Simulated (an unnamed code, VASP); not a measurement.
## One calculation of AlCrBN2, two programs

```xyz
5
Lattice="3.3442 0.0000 0.0000 0.0000 3.3442 0.0000 0.0000 0.0000 5.3772" Properties=species:S:1:pos:R:3 pbc="T T T"
Al    0.0000    0.0000    2.6886
Cr    0.0000    0.0000    0.0000
B     1.6721    1.6721    2.6886
N     1.6721    1.6721    0.8868
N     1.6721    1.6721    4.4905
```

Alike in both runs: task single point; functional PBE; k mesh 6 × 6 × 4; occupations gaussian, width 0.1 eV; collinear spin.

```csv
,VASP,unnamed code
version,VASP 6.6.1,unnamed code
potentials or method,"VASP PAW PBE potentials, release 64 (Al, Cr_pv, B, N)","scalar-relativistic, plane waves, PAW"
plane-wave cutoff (eV),520,420
valence electrons in the cell,28,30
```

```csv
,VASP,unnamed code,unnamed code less VASP
gap on the k mesh at the Fermi level (eV),none,none,-
pressure (GPa),-18.9,-18.9,+0.03
"traceless stress, the component that is largest in VASP (GPa)",9.51,9.64,+0.126
rms of the force components (eV/Å),0.559,0.557,-0.0028
net moment per atom (μB),0.55,0.55,-0.001
size of the moment on the site where the two differ most (μB),3.19,3.04,-0.156
```

Site moments also hang on the region over which each program counts them. Atom by atom the forces differ by 0.003 eV/Å (rms over components). A gap of «none» marks a metal or a gap that the smearing closes. With one functional, cell and mesh, what is left measures potentials, basis and numerics. VASP's potentials hold 28 valence electrons a cell and the unnamed code's 30, so a difference there can come from the potentials and not from the codes.

Time and hardware:

|  | VASP | unnamed code |
| --- | --- | --- |
| wall time | not given | 2.4 s |
| run on | 1 core | 1 thread |
| processor | Intel Xeon 6975P-C (Granite Rapids) | AMD EPYC 9R45 (Zen 5) |
| launch command | `mpirun -np 1 vasp_std > vasp.out` | `dft run input.yaml --threads 1 --pin off --max-ram 2560MiB --backend cpu --events-out ev --progress --plain --runs-dir out` |

Each run was timed once on a shared host, so it is rough. A time includes anything else that the run computed. The unnamed code was a development build.
